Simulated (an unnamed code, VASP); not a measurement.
# One calculation of KZn3, two programs

```
K Zn
1.0
     4.66320    0.00000    0.00000
     0.00000    4.66320    0.00000
     0.00000    0.00000    4.66320
K Zn
1 3
Direct
  0.00000 0.00000 0.00000
  0.00000 0.50000 0.50000
  0.50000 0.00000 0.50000
  0.50000 0.50000 0.00000
```

Alike in both runs: functional PBE; k mesh 10 × 10 × 10; occupations gaussian, width 0.1 eV; no spin polarisation.

The unnamed code relaxed the structure, and its values are those at the end. VASP's run is a single point on that final structure, the one shown.

```csv
,VASP,unnamed code
version,VASP 6.6.1,unnamed code
potentials or method,"VASP PAW PBE potentials, release 64 (K_sv, Zn)","scalar-relativistic, plane waves, PAW"
plane-wave cutoff (eV),520,420
valence electrons in the cell,45,45
```

|  | VASP | unnamed code | unnamed code less VASP |
| --- | --- | --- | --- |
| gap on the k mesh at the Fermi level (eV) | none | none | - |
| pressure (GPa) | 0.1 | 0.0 | -0.07 |

A gap of «none» marks a metal or a gap that the smearing closes.

Cost of the runs:

- unnamed code: 20 s of wall time on 1 thread of an Intel Xeon 6975P-C (Granite Rapids), started by `dft run input.yaml --threads 1 --pin off --max-ram 2560MiB --backend cpu --events-out ev --progress --plain --runs-dir out`.

Each run was timed once on a shared host, so it is rough. The unnamed code's time covers its whole relaxation, of 4 steps. The unnamed code was a development build.
